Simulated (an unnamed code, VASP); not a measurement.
One calculation of Fe, two programs

```
Fe
1.0
    -1.29333    1.29333    1.29333
     1.29333   -1.29333    1.29333
     1.29333    1.29333   -1.29333
Fe
1
Direct
  0.00000 0.00000 0.00000
```

Change from the starting cell: volume scaled by 0.72, no spin polarisation, PAW files.

Alike in both runs: task single point; functional r2SCAN; k mesh 14 × 14 × 14; occupations fermi-dirac, width 0.05 eV; no spin polarisation.

```csv
,VASP,unnamed code
version,VASP 6.6.1,unnamed code
potentials or method,"VASP PAW PBE potentials, release 64 (Fe)","PAW with the unnamed code's default frozen-core files, scalar-relativistic"
plane-wave cutoff (eV),660,500
valence electrons in the cell,8,16
```

```csv
,VASP,unnamed code,unnamed code less VASP
pressure (GPa),69.2,68.4,-0.79
```

VASP's potentials were made for PBE, not for r2SCAN. Both programs put the cell under a high pressure, so it lies far from rest at this level. The functional is the same, so the differences come from potentials, cutoffs and numerics. VASP's potentials hold 8 valence electrons a cell and the unnamed code's 16, so a difference there can come from the potentials and not from the codes.

Noted on VASP's run: the cell as given lies far from equilibrium.

Run times:

|  | VASP | unnamed code |
| --- | --- | --- |
| wall time | not given | 1.1 s |
| run on | 1 core | 1 thread |
| processor | Intel Xeon (Emerald Rapids) | Intel Xeon Platinum 8488C (Sapphire Rapids) |
| launch command | `mpirun -np 1 vasp_std > vasp.out` | `dft run input.yaml --threads 1 --pin off --max-ram 3072MiB --backend cpu --events-out ev --progress --plain --runs-dir out` |

Each run was timed once on a shared host, so it is rough. A run may also have computed things that aren't shown. The unnamed code was a development build. These times show the scale of the cost.
